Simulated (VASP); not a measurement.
# MgSe (l.bA) (F-43m) in VASP: further runs

The runs below take MgSe (l.bA) through single point, with LDA.

Program: VASP 6.6.1. These are calculated values, not measurements. Logs are shortened: lines on timing, memory, paths and dates and some standing lists are left out, and cuts for length are marked.

## 1. The cell of the first run

The structure is cubic, space group F-43m (No. 216). The conventional cell has a = 5.950 Å, b = 5.950 Å, c = 5.950 Å, α = 90.00°, β = 90.00°, γ = 90.00°. Within 3.4 Å of Mg (site symmetry -43m) lie 4 Se at 2.58 Å. Se (site symmetry -43m) has 4 Mg at 2.58 Å within 3.4 Å.

## 2. Single point, LDA

The input, INCAR:

```
SYSTEM = MgSe
PREC = Accurate
ENCUT = 600
EDIFF = 1E-6
ISMEAR = 0
SIGMA = 0.1
LREAL = .False.
LASPH = .True.
NELM = 120
ALGO = Normal
ISIF = 2
LWAVE = .False.
LCHARG = .False.
GGA = CA
NBANDS = 11
GGA_COMPAT = .False.
```

The input, KPOINTS:

```
regular mesh
0
Gamma
  6 6 6
  0 0 0
```

The input, POSCAR:

```
MgSe
1.0
    0.0000000000      2.9750000000      2.9750000000
    2.9750000000      0.0000000000      2.9750000000
    2.9750000000      2.9750000000      0.0000000000
Mg Se
1 1
Direct
    0.0000000000      0.0000000000      0.0000000000
    0.2500000000      0.2500000000      0.2500000000
```

Potentials or basis: VASP PAW LDA potentials, release 64 (Mg, Se).

Started as:

```console
$ cat potpaw_LDA.64/Mg/POTCAR potpaw_LDA.64/Se/POTCAR > POTCAR
$ mpirun -np 1 vasp_std > vasp.out
```

OUTCAR:

```text
SYSTEM = MgSe
   PREC = Accurate
   ENCUT = 600
   EDIFF = 1E-6
   ISMEAR = 0
   LREAL = .False.
   LASPH = .True.
   NELM = 120
   ISIF = 2
   GGA = CA

 ion  position               nearest neighbor table
   1  0.000  0.000  0.000-   2 2.58   2 2.58   2 2.58   2 2.58
   2  0.250  0.250  0.250-   1 2.58   1 2.58   1 2.58   1 2.58

  LATTYP: Found a face centered cubic cell.
 ALAT       =     5.9500000000

  Lattice vectors:

 A1 = (   0.0000000000,   2.9750000000,   2.9750000000)
 A2 = (   2.9750000000,   0.0000000000,   2.9750000000)
 A3 = (   2.9750000000,   2.9750000000,   0.0000000000)

Analysis of symmetry for initial positions (statically):
=====================================================================
 Subroutine PRICEL returns:
 Original cell was already a primitive cell.

 Routine SETGRP: Setting up the symmetry group for a
 face centered cubic supercell.

 Subroutine GETGRP returns: Found 24 space group operations
 (whereof 24 operations were pure point group operations)
 out of a pool of 48 trial point group operations.

The static configuration has the point symmetry T_d .

Analysis of symmetry for dynamics (positions and initial velocities):
=====================================================================
 Subroutine PRICEL returns:
 Original cell was already a primitive cell.

 Routine SETGRP: Setting up the symmetry group for a
 face centered cubic supercell.

 Subroutine GETGRP returns: Found 24 space group operations
 (whereof 24 operations were pure point group operations)
 out of a pool of 48 trial point group operations.

The dynamic configuration has the point symmetry T_d .

 Subroutine INISYM returns: Found 24 space group operations
 (whereof 24 operations are pure point group operations),
 and found     1 'primitive' translations

----------------------------------------------------------------------------------------

                                     Primitive cell

  volume of cell :      52.6612

  direct lattice vectors                    reciprocal lattice vectors
     0.000000000  2.975000000  2.975000000    -0.168067227  0.168067227  0.168067227
     2.975000000  0.000000000  2.975000000     0.168067227 -0.168067227  0.168067227
     2.975000000  2.975000000  0.000000000     0.168067227  0.168067227 -0.168067227

  length of vectors
     4.207285348  4.207285348  4.207285348     0.291100976  0.291100976  0.291100976

[... 78 lines left out ...]
   ISYM   =      2    0-nonsym 1-usesym 2-fastsym
   POTIM  = 0.5000    time-step for ionic-motion
   TEBEG  =    0.0;   TEEND  =   0.0 temperature during run
   PSTRESS=    0.0 pullay stress
   NELECT =       8.0000    total number of electrons
   NUPDOWN=      -1.0000    fix difference up-down
   EMIN   =  10.00;   EMAX   =-10.00  energy-range for DOS
   EFERMI =   0.00;   METHOD = LEGACY
   ISMEAR =     0;   SIGMA  =   0.10  broadening in eV -4-tet -1-fermi 0-gaus
   EFERMI_NEDOS =   21; number of points for ismear=-14 and -15
   IALGO  =     38    algorithm
   IMIX   =      4    mixing-type and parameters
     AMIX     =   0.40;   BMIX     =  1.00
     AMIX_MAG =   1.60;   BMIX_MAG =  1.00
  volume/ion in A,a.u.               =      26.33       177.69
  Fermi-wavevector in a.u.,A,eV,Ry     =   0.873523  1.650720 10.381831  0.763043
  Thomas-Fermi vector in A             =   1.992926
   LORBIT       =      0    0 simple, 1 ext, 2 COOP (PROOUT), +10 PAW based schemes
   GGA     = CA    functional components
   LHFCALC =     F    Hartree Fock is set to
   AEXX    =    0.0000 exact exchange contribution
   IVDW    =     0    specifies the selected vdW correction
   LEPSILON=     F    determine dielectric tensor
   LRPA    =     F    only Hartree local field effects (RPA)
 non-spin polarized calculation
 Gauss-broadening in eV      SIGMA  =   0.10
  energy-cutoff  :      600.00
  volume of cell :       52.66
 maximum number of plane-waves:      1807
 NGX is ok and might be reduce to    36
   NGX = 17   NGY = 17   NGZ = 17

 number of electron       7.9999999 magnetization

 Free energy of the ion-electron system (eV)
  ---------------------------------------------------
  ext. energy  EPLUGINS =         0.00000000
  ---------------------------------------------------
  free energy    TOTEN  =        -8.45522757 eV

  energy without entropy =       -8.45522757  energy(sigma->0) =       -8.45522757

 E-fermi :   1.0622     XC(G=0):  -8.5105

 val. band max:        0.5616023062   @ k =   0.0000   0.0000   0.0000
 cond. band min:       2.9534407459   @ k =   0.0000   0.0000   0.0000
 fundamental gap:      2.3918384397
 Fermi energy:         1.0622229585

 k-point     1 :       0.0000    0.0000    0.0000
  band No.  band energies     occupation
      1     -11.0770      2.00000
      2       0.5616      2.00000
      3       0.5616      2.00000
      4       0.5616      2.00000
      5       2.9534      0.00000
      6       7.5407      0.00000
      7       7.5407      0.00000
      8       7.5407      0.00000
      9      10.7964      0.00000
     10      10.7964      0.00000
     11      11.9205      0.00000
[... 197 lines left out ...]
 k-point    16 :      -0.3333    0.5000    0.1667
  band No.  band energies     occupation
      1     -10.3335      2.00000
      2      -2.1350      2.00000
      3      -1.0969      2.00000
      4      -0.7952      2.00000
      5       4.9789      0.00000
      6       6.5304      0.00000
      7       8.8407      0.00000
      8       9.2514      0.00000
      9      11.7645      0.00000
     10      13.3165      0.00000
     11      13.9905      0.00000

------------------------ aborting loop because EDIFF is reached ----------------------------------------

  FORCE on cell =-STRESS in cart. coord.  units (eV):
  Direction    XX          YY          ZZ          XY          YZ          ZX
  --------------------------------------------------------------------------------------
  -------------------------------------------------------------------------------------
  Total       -0.6609399     -0.6609399     -0.6609399      0.0000000      0.0000000      0.0000000
  in kB      -20.1085927    -20.1085927    -20.1085927      0.0000000      0.0000000      0.0000000
  external PRESSURE =     -20.1085927 kB  Pullay stress =       0.0000000 kB

 VOLUME and BASIS-vectors are now :
 -----------------------------------------------------------------------------
  energy-cutoff  :      600.00
  volume of cell :       52.66
      direct lattice vectors                 reciprocal lattice vectors
     0.000000000  2.975000000  2.975000000    -0.168067227  0.168067227  0.168067227
     2.975000000  0.000000000  2.975000000     0.168067227 -0.168067227  0.168067227
     2.975000000  2.975000000  0.000000000     0.168067227  0.168067227 -0.168067227

 POSITION                                       TOTAL-FORCE (eV/Angst)
 -----------------------------------------------------------------------------------
      0.00000      0.00000      0.00000         0.000000      0.000000      0.000000
      1.48750      1.48750      1.48750        -0.000000     -0.000000     -0.000000
 -----------------------------------------------------------------------------------
    total drift:                                0.000000      0.000000      0.000000

  FREE ENERGIE OF THE ION-ELECTRON SYSTEM (eV)
  ---------------------------------------------------
  free  energy   TOTEN  =        -8.4552275691 eV

  energy  without entropy=       -8.4552275691  energy(sigma->0) =       -8.45522757
```

OSZICAR:

```text
N       E                     dE             d eps       ncg     rms          rms(c)
DAV:   1     0.272617856833E+02    0.27262E+02   -0.35713E+03   352   0.644E+02
DAV:   2    -0.669308226537E+01   -0.33955E+02   -0.32712E+02   413   0.983E+01
DAV:   3    -0.884949441187E+01   -0.21564E+01   -0.21533E+01   441   0.275E+01
DAV:   4    -0.886565932290E+01   -0.16165E-01   -0.16164E-01   391   0.285E+00
DAV:   5    -0.886577410999E+01   -0.11479E-03   -0.11479E-03   435   0.241E-01    0.302E+00
DAV:   6    -0.850795989294E+01    0.35781E+00   -0.75313E-01   376   0.298E+00    0.178E+00
DAV:   7    -0.845808694023E+01    0.49873E-01   -0.23427E-01   415   0.174E+00    0.985E-01
DAV:   8    -0.845558987448E+01    0.24971E-02   -0.10461E-02   385   0.491E-01    0.353E-01
DAV:   9    -0.845523508248E+01    0.35479E-03   -0.74074E-04   412   0.114E-01    0.175E-01
DAV:  10    -0.845522673040E+01    0.83521E-05   -0.20058E-04   397   0.585E-02    0.144E-02
DAV:  11    -0.845522781435E+01   -0.10840E-05   -0.30803E-06   436   0.931E-03    0.206E-02
DAV:  12    -0.845522756914E+01    0.24522E-06   -0.13819E-06   350   0.473E-03
   1 F= -.84552276E+01 E0= -.84552276E+01  d E =-.102279E-13
```

stdout:

```text
POSCAR found type information on POSCAR MgSe
 POSCAR found :  2 types and       2 ions
 scaLAPACK will be used
 LDA part: xc-table for (Slater(with rela. corr.)+CA(PZ))
 , standard interpolation
 POSCAR, INCAR and KPOINTS ok, starting setup
 FFT: planning ... GRIDC
 FFT: planning ... GRID_SOFT
 FFT: planning ... GRID
 WAVECAR not read
 entering main loop
```

It took 19 s on 1 thread of Intel Xeon 8259CL, shared host; peak memory 0.17 GiB.

Results:

```
Free energy            : -8.4552 eV
Pressure               : -2.0 GPa
Band gap on the k mesh : 2.39 eV, direct
```

Levels at points of the mesh, in eV from the valence-band top:
| k point | band 1 | band 2 | band 3 | band 4 | band 5 | band 6 | band 7 | band 8 |
| --- | --- | --- | --- | --- | --- | --- | --- | --- |
| (0.00, 0.00, 0.00) | -11.64 | 0.00 | 0.00 | 0.00 | 2.39 | 6.98 | 6.98 | 6.98 |
| (0.50, 0.00, 0.00) | -11.08 | -3.26 | -0.37 | -0.37 | 4.02 | 6.80 | 6.80 | 7.97 |
| (0.50, 0.50, 0.00) | -10.90 | -2.98 | -1.12 | -1.12 | 3.26 | 4.72 | 10.46 | 11.04 |

## 3. Single point, LDA

This run uses another cell than the first one, of 25.30 Å³/atom, 0.961 times its volume.

The input, INCAR:

```
SYSTEM = MgSe
ALGO = Normal
EDIFF = 1E-6
ENCUT = 600
GGA = CA
GGA_COMPAT = .False.
ISIF = 2
ISMEAR = 0
LASPH = .True.
LCHARG = .False.
LREAL = .False.
LWAVE = .False.
NBANDS = 11
NELM = 120
PREC = Accurate
SIGMA = 0.02
```

The input, KPOINTS:

```
k-points
0
Gamma
  8 8 8
  0 0 0
```

The input, POSCAR:

```
MgSe
1.0
    0.0000000000      2.9356323543      2.9356323543
    2.9356323543      0.0000000000      2.9356323543
    2.9356323543      2.9356323543      0.0000000000
Mg Se
1 1
Direct
    0.0000000000      0.0000000000      0.0000000000
    0.2500000000      0.2500000000      0.2500000000
```

Potentials or basis: VASP PAW LDA potentials, release 64 (Mg, Se).

Started as:

```console
$ cat potpaw_LDA.64/Mg/POTCAR potpaw_LDA.64/Se/POTCAR > POTCAR
$ mpirun -np 1 vasp_std > vasp.out
```

OUTCAR:

```text
SYSTEM = MgSe
   EDIFF = 1E-6
   ENCUT = 600
   GGA = CA
   ISIF = 2
   ISMEAR = 0
   LASPH = .True.
   LREAL = .False.
   NELM = 120
   PREC = Accurate

 ion  position               nearest neighbor table
   1  0.000  0.000  0.000-   2 2.54   2 2.54   2 2.54   2 2.54
   2  0.250  0.250  0.250-   1 2.54   1 2.54   1 2.54   1 2.54

  LATTYP: Found a face centered cubic cell.
 ALAT       =     5.8712647086

  Lattice vectors:

 A1 = (   0.0000000000,   2.9356323543,   2.9356323543)
 A2 = (   2.9356323543,   0.0000000000,   2.9356323543)
 A3 = (   2.9356323543,   2.9356323543,   0.0000000000)
[... 513 lines left out ...]
      7       8.9198      0.00000
      8       9.1422      0.00000
      9      11.0852      0.00000
     10      12.7324      0.00000
     11      14.3328      0.00000

 [... further k-points ...]
[... 5 lines left out ...]
  --------------------------------------------------------------------------------------
  -------------------------------------------------------------------------------------
  Total       -0.0487739     -0.0487739     -0.0487739     -0.0000000      0.0000000     -0.0000000
  in kB       -1.5444110     -1.5444110     -1.5444110     -0.0000000      0.0000000     -0.0000000
  external PRESSURE =      -1.5444110 kB  Pullay stress =       0.0000000 kB

 VOLUME and BASIS-vectors are now :
 -----------------------------------------------------------------------------
  energy-cutoff  :      600.00
  volume of cell :       50.60
      direct lattice vectors                 reciprocal lattice vectors
     0.000000000  2.935632354  2.935632354    -0.170321055  0.170321055  0.170321055
     2.935632354  0.000000000  2.935632354     0.170321055 -0.170321055  0.170321055
     2.935632354  2.935632354  0.000000000     0.170321055  0.170321055 -0.170321055

 POSITION                                       TOTAL-FORCE (eV/Angst)
 -----------------------------------------------------------------------------------
      0.00000      0.00000      0.00000        -0.000000     -0.000000     -0.000000
      1.46782      1.46782      1.46782         0.000000      0.000000      0.000000
 -----------------------------------------------------------------------------------
    total drift:                                0.000000      0.000000      0.000000

  FREE ENERGIE OF THE ION-ELECTRON SYSTEM (eV)
  ---------------------------------------------------
  free  energy   TOTEN  =        -8.4706045943 eV

  energy  without entropy=       -8.4706045943  energy(sigma->0) =       -8.47060459
```

stdout:

```text
POSCAR found type information on POSCAR MgSe
 POSCAR found :  2 types and       2 ions
 scaLAPACK will be used
 LDA part: xc-table for (Slater(with rela. corr.)+CA(PZ))
 , standard interpolation
 POSCAR, INCAR and KPOINTS ok, starting setup
 FFT: planning ... GRIDC
 FFT: planning ... GRID_SOFT
 FFT: planning ... GRID
 WAVECAR not read
 entering main loop
```

It took 27 s on 1 thread of Intel Xeon 8259CL, shared host; peak memory 0.18 GiB.

Results:

- Free energy: -8.4706 eV
- Pressure: -0.2 GPa
- Band gap on the k mesh: 2.57 eV, direct

Levels at points of the mesh, in eV from the valence-band top:
```
           k point  band 1  band 2  band 3  band 4  band 5  band 6  band 7  band 8  band 9
(0.00, 0.00, 0.00)  -11.77    0.00    0.00    0.00    2.57    7.08    7.08    7.08   10.33
(0.50, 0.00, 0.00)  -11.16   -3.40   -0.39   -0.39    4.15    6.86    6.86    8.13   11.59
(0.50, 0.50, 0.00)  -10.96   -3.10   -1.18   -1.18    3.23    4.78   10.83   11.33   11.33
```

LDA gaps usually lie below the measured ones, often by a third to a half.
